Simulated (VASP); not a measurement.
# Rb (Im-3m) in VASP: single point with PBEsol

Aim: the single point of Rb with PBEsol.

Everything below comes from runs of VASP 6.6.1. Logs are shortened: lines on timing, memory, paths and dates and some standing lists are left out, and cuts for length are marked.

## Step 1: The cell of the first run

The structure is cubic, space group Im-3m (No. 229). Conventional cell: a = 5.600 Å, b = 5.600 Å, c = 5.600 Å, α = 90.00°, β = 90.00°, γ = 90.00°.

## Step 2: Single point, PBEsol

INCAR reads:

```
SYSTEM = Rb
PREC = Accurate ; ENCUT = 500
EDIFF = 1E-6 ; ISMEAR = 1
SIGMA = 0.1 ; LREAL = .FALSE.
LASPH = .TRUE. ; NELM = 120
ALGO = Normal ; ISIF = 2
LWAVE = .FALSE. ; LCHARG = .FALSE.
GGA = PS ; NBANDS = 10
GGA_COMPAT = .FALSE.
```

KPOINTS reads:

```
regular mesh
0
G
  6 6 6
  0 0 0
```

POSCAR reads:

```
Rb
1.0
    2.8000000000      2.8000000000      2.8000000000
   -2.8000000000      2.8000000000      2.8000000000
   -2.8000000000     -2.8000000000      2.8000000000
Rb
1
Direct
    0.0000000000      0.0000000000      0.0000000000
```

Potentials or basis: VASP PAW PBE potentials, release 64 (Rb_sv).

Launch:

```bash
> cat potpaw_PBE.64/Rb_sv/POTCAR > POTCAR
> mpirun -np 1 vasp_std > vasp.out
```

OUTCAR:

```text
SYSTEM = Rb
   PREC = Accurate
   ENCUT = 500
   EDIFF = 1E-6
   ISMEAR = 1
   LREAL = .FALSE.
   LASPH = .TRUE.
   NELM = 120
   ISIF = 2
   GGA = PS

 ion  position               nearest neighbor table
   1  0.000  0.000  0.000-

  LATTYP: Found a body centered cubic cell.
 ALAT       =     5.6000000000

  Lattice vectors:

 A1 = (   2.8000000000,  -2.8000000000,  -2.8000000000)
 A2 = (   2.8000000000,   2.8000000000,   2.8000000000)
 A3 = (  -2.8000000000,  -2.8000000000,   2.8000000000)

Analysis of symmetry for initial positions (statically):
=====================================================================
 Subroutine PRICEL returns:
 Original cell was already a primitive cell.

 Routine SETGRP: Setting up the symmetry group for a
 body centered cubic supercell.

 Subroutine GETGRP returns: Found 48 space group operations
 (whereof 48 operations were pure point group operations)
 out of a pool of 48 trial point group operations.

The static configuration has the point symmetry O_h .

Analysis of symmetry for dynamics (positions and initial velocities):
=====================================================================
 Subroutine PRICEL returns:
 Original cell was already a primitive cell.

 Routine SETGRP: Setting up the symmetry group for a
 body centered cubic supercell.

 Subroutine GETGRP returns: Found 48 space group operations
 (whereof 48 operations were pure point group operations)
 out of a pool of 48 trial point group operations.

The dynamic configuration has the point symmetry O_h .

 Subroutine INISYM returns: Found 48 space group operations
 (whereof 48 operations are pure point group operations),
 and found     1 'primitive' translations

----------------------------------------------------------------------------------------

                                     Primitive cell

  volume of cell :      87.8080

  direct lattice vectors                    reciprocal lattice vectors
     2.800000000  2.800000000  2.800000000     0.178571429  0.000000000  0.178571429
    -2.800000000  2.800000000  2.800000000    -0.178571429  0.178571429  0.000000000
    -2.800000000 -2.800000000  2.800000000     0.000000000 -0.178571429  0.178571429

  length of vectors
     4.849742261  4.849742261  4.849742261     0.252538136  0.252538136  0.252538136

  position of ions in fractional coordinates (direct lattice)
     0.000000000  0.000000000  0.000000000

  ion indices of the primitive-cell ions
   primitive index   ion index
                 1           1

----------------------------------------------------------------------------------------

 KPOINTS: regular mesh

Automatic generation of k-mesh.
 Grid dimensions read from file:
 generate k-points for:    6    6    6

 Generating k-lattice:

  Cartesian coordinates                     Fractional coordinates (reciprocal lattice)
     0.029761905  0.000000000  0.029761905     0.166666667  0.000000000  0.000000000
    -0.029761905  0.029761905  0.000000000     0.000000000  0.166666667  0.000000000
     0.000000000 -0.029761905  0.029761905     0.000000000  0.000000000  0.166666667

  Length of vectors
     0.042089689  0.042089689  0.042089689

  Shift w.r.t. Gamma in fractional coordinates (k-lattice)
     0.000000000  0.000000000  0.000000000

 Subroutine IBZKPT returns following result:
 ===========================================

 Found     16 irreducible k-points:

 Following reciprocal coordinates:
            Coordinates               Weight
  0.000000  0.000000  0.000000      1.000000
  0.166667  0.000000  0.000000     12.000000
  0.333333  0.000000  0.000000     12.000000
  0.500000  0.000000  0.000000      6.000000
  0.333333  0.166667  0.000000     24.000000
  0.500000  0.166667  0.000000     48.000000
[... 8 lines left out ...]
  0.500000  0.333333  0.333333     12.000000
  0.500000  0.500000  0.500000      1.000000
   k-points           NKPTS =     16   k-points in BZ     NKDIM =     16   number of bands    NBANDS=     10
   number of dos      NEDOS =    301   number of ions     NIONS =      1
   total plane-waves  NPLWV =  46656
   dimension x,y,z NGX =    36 NGY =   36 NGZ =   36
   dimension x,y,z NGXF=    72 NGYF=   72 NGZF=   72
   ions per type =               1
   NGX,Y,Z   is equivalent  to a cutoff of  12.34, 12.34, 12.34 a.u.
   NGXF,Y,Z  is equivalent  to a cutoff of  24.68, 24.68, 24.68 a.u.
 SYSTEM =  Rb
   PREC   = accura    normal or accurate (medium, high low for compatibility)
   ISTART =      0    job   : 0-new  1-cont  2-samecut
   ICHARG =      2    charge: 1-file 2-atom 10-const
   ISPIN  =      1    spin polarized calculation?
   LNONCOLLINEAR =      F non collinear calculations
   LSORBIT =      F    spin-orbit coupling
   LASPH  =      T    aspherical Exc in radial PAW
   ENCUT  =  500.0 eV  36.75 Ry    6.06 a.u.   8.84  8.84  8.84*2*pi/ulx,y,z
   NELM   =    120;   NELMIN=  2; NELMDL= -5     # of ELM steps
   EDIFF  = 0.1E-05   stopping-criterion for ELM
   LREAL  =      F    real-space projection
   EDIFFG = 0.1E-04   stopping-criterion for IOM
   NSW    =      0    number of steps for IOM
   IBRION =     -1    ionic relax: 0-MD 1-quasi-New 2-CG
   NFREE  =      0    steps in history (QN), initial steepest desc. (CG)
   ISIF   =      2    stress and relaxation
   ISYM   =      2    0-nonsym 1-usesym 2-fastsym
   POTIM  = 0.5000    time-step for ionic-motion
   TEBEG  =    0.0;   TEEND  =   0.0 temperature during run
   PSTRESS=    0.0 pullay stress
   NELECT =       9.0000    total number of electrons
   NUPDOWN=      -1.0000    fix difference up-down
   EMIN   =  10.00;   EMAX   =-10.00  energy-range for DOS
   EFERMI =   0.00;   METHOD = LEGACY
   ISMEAR =     1;   SIGMA  =   0.10  broadening in eV -4-tet -1-fermi 0-gaus
   EFERMI_NEDOS =   21; number of points for ismear=-14 and -15
   IALGO  =     38    algorithm
   IMIX   =      4    mixing-type and parameters
     AMIX     =   0.40;   BMIX     =  1.00
     AMIX_MAG =   1.60;   BMIX_MAG =  1.00
  volume/ion in A,a.u.               =      87.81       592.56
  Fermi-wavevector in a.u.,A,eV,Ry     =   0.766145  1.447804  7.986323  0.586978
  Thomas-Fermi vector in A             =   1.866420
   LORBIT       =      0    0 simple, 1 ext, 2 COOP (PROOUT), +10 PAW based schemes
   GGA     = PS    functional components
   LHFCALC =     F    Hartree Fock is set to
   AEXX    =    0.0000 exact exchange contribution
   IVDW    =     0    specifies the selected vdW correction
   LEPSILON=     F    determine dielectric tensor
   LRPA    =     F    only Hartree local field effects (RPA)
 non-spin polarized calculation
 Methfessel and Paxton  Order N= 1 SIGMA  =   0.10
  energy-cutoff  :      500.00
  volume of cell :       87.81
 maximum number of plane-waves:      2250
   NGX = 17   NGY = 17   NGZ = 17

 number of electron       9.0000000 magnetization

 Free energy of the ion-electron system (eV)
  ---------------------------------------------------
  ext. energy  EPLUGINS =         0.00000000
  ---------------------------------------------------
  free energy    TOTEN  =        -1.00636144 eV

  energy without entropy =       -1.00034787  energy(sigma->0) =       -1.00435692

 E-fermi :   0.0428     XC(G=0):  -5.6102

 val. band max:       -0.1795873163   @ k =   0.1667   0.5000   0.1667
 cond. band min:       0.0501491474   @ k =   0.5000   0.1667   0.0000
 fundamental gap:      0.2297364637
 Fermi energy:         0.0427656834

 k-point     1 :       0.0000    0.0000    0.0000
  band No.  band energies     occupation
      1     -28.8111      2.00000
      2     -12.8543      2.00000
      3     -12.8543      2.00000
      4     -12.8543      2.00000
      5      -1.9977      2.00000
      6       3.7385      0.00000
      7       3.7385      0.00000
      8       3.7385      0.00000
      9       4.7110      0.00000
     10       4.7110      0.00000

 k-point     2 :       0.1667    0.0000    0.0000
  band No.  band energies     occupation
      1     -28.8098      2.00000
      2     -12.8823      2.00000
      3     -12.8635      2.00000
      4     -12.8544      2.00000
      5      -1.6637      2.00000
      6       3.1419      0.00000
      7       3.3481      0.00000
      8       4.0520      0.00000
      9       4.4390      0.00000
     10       4.6242      0.00000

 k-point     3 :       0.3333    0.0000    0.0000
  band No.  band energies     occupation
      1     -28.8073      2.00000
      2     -12.9369      2.00000
      3     -12.8816      2.00000
      4     -12.8544      2.00000
      5      -0.7531      2.00000
      6       1.8739     -0.00000
      7       2.8198      0.00000
      8       4.5650      0.00000
      9       4.7335      0.00000
     10       4.9502      0.00000

 k-point     4 :       0.5000    0.0000    0.0000
  band No.  band energies     occupation
      1     -28.8060      2.00000
      2     -12.9636      2.00000
      3     -12.8906      2.00000
      4     -12.8544      2.00000
      5       0.2540     -0.01095
      6       0.8311     -0.00000
      7       2.6169      0.00000
      8       4.3624      0.00000
      9       5.2899      0.00000
     10       5.3485      0.00000
[... 118 lines left out ...]
 k-point    14 :       0.3333    0.3333    0.3333
  band No.  band energies     occupation
      1     -28.8041      2.00000
      2     -12.9263      2.00000
      3     -12.9120      2.00000
      4     -12.9120      2.00000
      5       0.2960     -0.00201
      6       1.7593     -0.00000
      7       3.1272      0.00000
      8       3.1272      0.00000
      9       3.5318      0.00000
     10       5.2588      0.00000

 k-point    15 :       0.5000    0.3333    0.3333
  band No.  band energies     occupation
      1     -28.8031      2.00000
      2     -12.9402      2.00000
      3     -12.9220      2.00000
      4     -12.9132      2.00000
      5       1.1059     -0.00000
      6       1.2297     -0.00000
      7       2.6568      0.00000
      8       3.1645      0.00000
      9       3.8611      0.00000
     10       5.7533      0.00000

 k-point    16 :       0.5000    0.5000    0.5000
  band No.  band energies     occupation
      1     -28.8021      2.00000
      2     -12.9323      2.00000
      3     -12.9323      2.00000
      4     -12.9323      2.00000
      5       1.2668     -0.00000
      6       1.2668     -0.00000
      7       3.3592      0.00000
      8       3.3592      0.00000
      9       3.3592      0.00000
     10       5.0182      0.00000

------------------------ aborting loop because EDIFF is reached ----------------------------------------

  FORCE on cell =-STRESS in cart. coord.  units (eV):
  Direction    XX          YY          ZZ          XY          YZ          ZX
  --------------------------------------------------------------------------------------
  -------------------------------------------------------------------------------------
  Total       -0.0150989     -0.0150989     -0.0150989      0.0000000      0.0000000      0.0000000
  in kB       -0.2755002     -0.2755002     -0.2755002      0.0000000      0.0000000      0.0000000
  external PRESSURE =      -0.2755002 kB  Pullay stress =       0.0000000 kB

 VOLUME and BASIS-vectors are now :
 -----------------------------------------------------------------------------
  energy-cutoff  :      500.00
  volume of cell :       87.81
      direct lattice vectors                 reciprocal lattice vectors
     2.800000000  2.800000000  2.800000000     0.178571429  0.000000000  0.178571429
    -2.800000000  2.800000000  2.800000000    -0.178571429  0.178571429  0.000000000
    -2.800000000 -2.800000000  2.800000000     0.000000000 -0.178571429  0.178571429

 POSITION                                       TOTAL-FORCE (eV/Angst)
 -----------------------------------------------------------------------------------
      0.00000      0.00000      0.00000        -0.000000      0.000000      0.000000
 -----------------------------------------------------------------------------------
    total drift:                                0.000000      0.000000      0.000000

  FREE ENERGIE OF THE ION-ELECTRON SYSTEM (eV)
  ---------------------------------------------------
  free  energy   TOTEN  =        -1.0063614403 eV

  energy  without entropy=       -1.0003478711  energy(sigma->0) =       -1.00435692
```

Run time: 11 s. Hardware: 1 thread of Intel Xeon 8481C, shared host; peak memory 0.2 GiB.

Results:

```yaml
Free_energy: -1.0064 eV
Pressure: 0.0 GPa
Band_gap_on_the_k_mesh: zero (an odd number of electrons rules out a gap without spin polarisation)
```

Levels at points of the mesh, in eV from the Fermi level:
```
           k point  band 2  band 3  band 4  band 5  band 6  band 7
(0.00, 0.00, 0.00)  -12.90  -12.90  -12.90   -2.04    3.70    3.70
(0.50, 0.00, 0.00)  -13.01  -12.93  -12.90    0.21    0.79    2.57
(0.50, 0.50, 0.50)  -12.98  -12.98  -12.98    1.22    1.22    3.32
```

Caveat: the PAW data sets were made with another functional, which shifts forces and pressure a little.

The gap in the log of VASP goes by the Fermi energy; the results here count the filled bands.